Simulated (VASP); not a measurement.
# MgO (Fm-3m) in VASP: relaxation of cell and atoms with LDA

Aim: the relaxation of cell and atoms of MgO with LDA.

Everything below comes from runs of VASP 6.6.1. Logs are shortened: lines on timing, memory, paths and dates and some standing lists are left out, and cuts for length are marked.

### Step 1. The cell of the first run

It takes space group Fm-3m (No. 225, cubic). The conventional cell has a = 4.217 Å, b = 4.217 Å, c = 4.217 Å, α = 90.00°, β = 90.00°, γ = 90.00°. Mg (site symmetry m-3m) has 6 O at 2.11 Å within 2.8 Å. O (site symmetry m-3m) has 6 Mg at 2.11 Å within 2.8 Å.

### Step 2. Relaxation of cell and atoms, LDA

INCAR

```
SYSTEM = MgO
ALGO = Normal ; EDIFF = 1E-7
EDIFFG = -0.002 ; ENCUT = 840
GGA_COMPAT = .FALSE. ; IBRION = 2
ISIF = 3 ; ISMEAR = -1
LASPH = .TRUE. ; LCHARG = .FALSE.
LREAL = .FALSE. ; LWAVE = .FALSE.
NELM = 120 ; NELMIN = 4
NSW = 100 ; PREC = Accurate
SIGMA = 0.05
```

KPOINTS

```
k-points
0
G
  20 20 20
  0 0 0
```

POSCAR

```
MgO
1.0
    0.0000000000      2.1085000000      2.1085000000
    2.1085000000      0.0000000000      2.1085000000
    2.1085000000      2.1085000000      0.0000000000
Mg O
1 1
Direct
    0.0000000000      0.0000000000      0.0000000000
    0.5000000000      0.5000000000      0.5000000000
```

Potentials or basis: VASP PAW LDA potentials, release 64 (Mg_sv, O).

Launch:

```console
> cat potpaw_LDA.64/Mg_sv/POTCAR potpaw_LDA.64/O/POTCAR > POTCAR
> mpirun -np 1 vasp_std > vasp.out
```

OUTCAR:

```text
SYSTEM = MgO
   EDIFF = 1E-7
   EDIFFG = -0.002
   ENCUT = 840
   IBRION = 2
   ISIF = 3
   ISMEAR = -1
   LASPH = .TRUE.
   LREAL = .FALSE.
   NELM = 120
   NELMIN = 4
   NSW = 100
   PREC = Accurate

 ion  position               nearest neighbor table
   1  0.000  0.000  0.000-   2 2.11   2 2.11   2 2.11   2 2.11   2 2.11   2 2.11
   2  0.500  0.500  0.500-   1 2.11   1 2.11   1 2.11   1 2.11   1 2.11   1 2.11

  LATTYP: Found a face centered cubic cell.
 ALAT       =     4.2170000000

  Lattice vectors:

 A1 = (   0.0000000000,   2.1085000000,   2.1085000000)
 A2 = (   2.1085000000,   0.0000000000,   2.1085000000)
 A3 = (   2.1085000000,   2.1085000000,   0.0000000000)

Analysis of symmetry for initial positions (statically):
=====================================================================
 Subroutine PRICEL returns:
 Original cell was already a primitive cell.

 Routine SETGRP: Setting up the symmetry group for a
 face centered cubic supercell.

 Subroutine GETGRP returns: Found 48 space group operations
 (whereof 48 operations were pure point group operations)
 out of a pool of 48 trial point group operations.

The static configuration has the point symmetry O_h .

Analysis of symmetry for dynamics (positions and initial velocities):
=====================================================================
 Subroutine PRICEL returns:
 Original cell was already a primitive cell.

 Routine SETGRP: Setting up the symmetry group for a
 face centered cubic supercell.

 Subroutine GETGRP returns: Found 48 space group operations
 (whereof 48 operations were pure point group operations)
 out of a pool of 48 trial point group operations.

The dynamic configuration has the point symmetry O_h .

 Subroutine INISYM returns: Found 48 space group operations
 (whereof 48 operations are pure point group operations),
 and found     1 'primitive' translations

----------------------------------------------------------------------------------------

                                     Primitive cell

  volume of cell :      18.7478

  direct lattice vectors                    reciprocal lattice vectors
     0.000000000  2.108500000  2.108500000    -0.237135404  0.237135404  0.237135404
     2.108500000  0.000000000  2.108500000     0.237135404 -0.237135404  0.237135404
     2.108500000  2.108500000  0.000000000     0.237135404  0.237135404 -0.237135404

  length of vectors
     2.981869296  2.981869296  2.981869296     0.410730569  0.410730569  0.410730569

  position of ions in fractional coordinates (direct lattice)
     0.000000000  0.000000000  0.000000000
     0.500000000  0.500000000  0.500000000

  ion indices of the primitive-cell ions
   primitive index   ion index
                 1           1
                 2           2

----------------------------------------------------------------------------------------

 KPOINTS: k-points

Automatic generation of k-mesh.
 Grid dimensions read from file:
 generate k-points for:   20   20   20

 Generating k-lattice:

  Cartesian coordinates                     Fractional coordinates (reciprocal lattice)
    -0.011856770  0.011856770  0.011856770     0.050000000  0.000000000  0.000000000
     0.011856770 -0.011856770  0.011856770     0.000000000  0.050000000  0.000000000
     0.011856770  0.011856770 -0.011856770     0.000000000  0.000000000  0.050000000

  Length of vectors
     0.020536528  0.020536528  0.020536528

  Shift w.r.t. Gamma in fractional coordinates (k-lattice)
     0.000000000  0.000000000  0.000000000

 Subroutine IBZKPT returns following result:
 ===========================================

 Found    256 irreducible k-points:

 Following reciprocal coordinates:
            Coordinates               Weight
  0.000000  0.000000  0.000000      1.000000
  0.050000  0.000000  0.000000      8.000000
  0.100000  0.000000  0.000000      8.000000
  0.150000  0.000000  0.000000      8.000000
  0.200000  0.000000  0.000000      8.000000
  0.250000  0.000000  0.000000      8.000000
[... 16 lines left out ...]
 -0.400000  0.050000  0.000000     24.000000
 -0.350000  0.050000  0.000000     24.000000
 [... further k-points ...]
   k-points           NKPTS =    256   k-points in BZ     NKDIM =    256   number of bands    NBANDS=     12
   number of dos      NEDOS =    301   number of ions     NIONS =      2
   total plane-waves  NPLWV =  21952
   dimension x,y,z NGX =    28 NGY =   28 NGZ =   28
   dimension x,y,z NGXF=    56 NGYF=   56 NGZF=   56
   ions per type =               1   1
   NGX,Y,Z   is equivalent  to a cutoff of  15.61, 15.61, 15.61 a.u.
   NGXF,Y,Z  is equivalent  to a cutoff of  31.22, 31.22, 31.22 a.u.
 SYSTEM =  MgO
   PREC   = accura    normal or accurate (medium, high low for compatibility)
   ISTART =      0    job   : 0-new  1-cont  2-samecut
   ICHARG =      2    charge: 1-file 2-atom 10-const
   ISPIN  =      1    spin polarized calculation?
   LNONCOLLINEAR =      F non collinear calculations
   LSORBIT =      F    spin-orbit coupling
   LASPH  =      T    aspherical Exc in radial PAW
   ENCUT  =  840.0 eV  61.74 Ry    7.86 a.u.   7.05  7.05  7.05*2*pi/ulx,y,z
   NELM   =    120;   NELMIN=  4; NELMDL= -5     # of ELM steps
   EDIFF  = 0.1E-06   stopping-criterion for ELM
   LREAL  =      F    real-space projection
   EDIFFG = -.2E-02   stopping-criterion for IOM
   NSW    =    100    number of steps for IOM
   IBRION =      2    ionic relax: 0-MD 1-quasi-New 2-CG
   NFREE  =      1    steps in history (QN), initial steepest desc. (CG)
   ISIF   =      3    stress and relaxation
   ISYM   =      2    0-nonsym 1-usesym 2-fastsym
   POTIM  = 0.5000    time-step for ionic-motion
   TEBEG  =    0.0;   TEEND  =   0.0 temperature during run
   PSTRESS=    0.0 pullay stress
   NELECT =      16.0000    total number of electrons
   NUPDOWN=      -1.0000    fix difference up-down
   EMIN   =  10.00;   EMAX   =-10.00  energy-range for DOS
   EFERMI =   0.00;   METHOD = LEGACY
   ISMEAR =    -1;   SIGMA  =   0.05  broadening in eV -4-tet -1-fermi 0-gaus
   EFERMI_NEDOS =   21; number of points for ismear=-14 and -15
   IALGO  =     38    algorithm
   IMIX   =      4    mixing-type and parameters
     AMIX     =   0.40;   BMIX     =  1.00
     AMIX_MAG =   1.60;   BMIX_MAG =  1.00
  volume/ion in A,a.u.               =       9.37        63.26
  Fermi-wavevector in a.u.,A,eV,Ry     =   1.552856  2.934473 32.808574  2.411362
  Thomas-Fermi vector in A             =   2.657171
   LORBIT       =      0    0 simple, 1 ext, 2 COOP (PROOUT), +10 PAW based schemes
   GGA     = CA    functional components
   LHFCALC =     F    Hartree Fock is set to
   AEXX    =    0.0000 exact exchange contribution
   IVDW    =     0    specifies the selected vdW correction
   LEPSILON=     F    determine dielectric tensor
   LRPA    =     F    only Hartree local field effects (RPA)
 conjugate gradient relaxation of ions
 non-spin polarized calculation
  energy-cutoff  :      840.00
  volume of cell :       18.75
 maximum number of plane-waves:      1056
   NGX = 15   NGY = 15   NGZ = 15

--------------------------------------- Ionic step        1  -------------------------------------------

 number of electron      15.9999995 magnetization

 Free energy of the ion-electron system (eV)
  ---------------------------------------------------
  ext. energy  EPLUGINS =         0.00000000
  ---------------------------------------------------
  free energy    TOTEN  =       -13.22246008 eV

  energy without entropy =      -13.22246008  energy(sigma->0) =      -13.22246008

------------------------ aborting loop because EDIFF is reached ----------------------------------------

  FORCE on cell =-STRESS in cart. coord.  units (eV):
  Direction    XX          YY          ZZ          XY          YZ          ZX
  --------------------------------------------------------------------------------------
  -------------------------------------------------------------------------------------
  Total       -0.7103714     -0.7103714     -0.7103714      0.0000000      0.0000000      0.0000000
  in kB      -60.7079025    -60.7079025    -60.7079025      0.0000000      0.0000000      0.0000000
  external PRESSURE =     -60.7079025 kB  Pullay stress =       0.0000000 kB
[... 57 lines left out ...]
  energy  without entropy=      -13.2334024108  energy(sigma->0) =      -13.23340241

--------------------------------------- Ionic step        3  -------------------------------------------

 number of electron      15.9999995 magnetization

 Free energy of the ion-electron system (eV)
  ---------------------------------------------------
  ext. energy  EPLUGINS =         0.00000000
  ---------------------------------------------------
  free energy    TOTEN  =       -13.23562399 eV

  energy without entropy =      -13.23562399  energy(sigma->0) =      -13.23562399

 E-fermi :   3.9716     XC(G=0): -12.1066

 val. band max:        2.8255599382   @ k =   0.0000   0.0000   0.0000
 cond. band min:       7.8244966502   @ k =   0.0000   0.0000   0.0000
 fundamental gap:      4.9989367120
 Fermi energy:         3.9716138377

 k-point     1 :       0.0000    0.0000    0.0000
  band No.  band energies     occupation
      1     -68.4030      2.00000
      2     -35.8593      2.00000
      3     -35.8593      2.00000
      4     -35.8593      2.00000
      5     -14.3355      2.00000
      6       2.8256      2.00000
      7       2.8256      2.00000
      8       2.8256      2.00000
      9       7.8245      0.00000
     10      18.5370      0.00000
     11      18.5370      0.00000
     12      18.5370      0.00000
[... 331 lines left out ...]
 k-point    24 :      -0.3500    0.0500    0.0000
  band No.  band energies     occupation
      1     -68.3933      2.00000
      2     -35.9459      2.00000
      3     -35.8707      2.00000
      4     -35.8672      2.00000
      5     -13.1346      2.00000
      6      -1.3229      2.00000
      7       2.0969      2.00000
      8       2.2444      2.00000
      9      10.8355      0.00000
     10      15.2573      0.00000
     11      19.0644      0.00000
     12      19.4416      0.00000

 [... further k-points ...]

------------------------ aborting loop because EDIFF is reached ----------------------------------------

  FORCE on cell =-STRESS in cart. coord.  units (eV):
  Direction    XX          YY          ZZ          XY          YZ          ZX
  --------------------------------------------------------------------------------------
  -------------------------------------------------------------------------------------
  Total       -0.0004298     -0.0004298     -0.0004298      0.0000000     -0.0000000     -0.0000000
  in kB       -0.0381055     -0.0381055     -0.0381055      0.0000000     -0.0000000     -0.0000000
  external PRESSURE =      -0.0381055 kB  Pullay stress =       0.0000000 kB
[... 17 lines left out ...]
  FREE ENERGIE OF THE ION-ELECTRON SYSTEM (eV)
  ---------------------------------------------------
  free  energy   TOTEN  =       -13.2356239914 eV

  energy  without entropy=      -13.2356239914  energy(sigma->0) =      -13.23562399

 reached required accuracy - stopping structural energy minimisation
```

Run time: 2 min. Hardware: 1 thread of Intel Xeon Platinum 8559C (Emerald Rapids), shared host; peak memory 0.24 GiB.

What came out:

```yaml
Free_energy: -13.2356 eV
Relaxed_volume: 9.03 Å³/atom
Relaxed_cell: a = 2.945 Å, b = 2.945 Å, c = 2.945 Å, α = 60.00°, β = 60.00°, γ = 60.00°
Space_group_after_relaxing_to_0.1_Å: Fm-3m (No. 225)
Energy_gained_by_relaxing: 6.6 meV/atom
Ionic_steps: 3
Pressure_after_relaxing: 0.0 GPa
Band_gap_on_the_k_mesh: 5.00 eV
```

The path:
```
step  energy change (eV)  largest force (eV/Å)  pressure (GPa)  volume (Å³)
   1              0.0000                0.0000           -6.07        18.75
   2             -0.0109                0.0000            2.70        17.80
   3             -0.0132                0.0000            0.00        18.07
```

Final structure:
```yaml
crystal:
  lattice:
    - [0.00000, 2.08276, 2.08276]
    - [2.08276, 0.00000, 2.08276]
    - [2.08276, 2.08276, 0.00000]
  atoms:
    - { symbol: Mg, position: [0.00000, 0.00000, 0.00000] }
    - { symbol: O, position: [0.50000, 0.50000, 0.50000] }
```

A k mesh can miss the band edges. LDA usually gives volumes a few per cent too small.
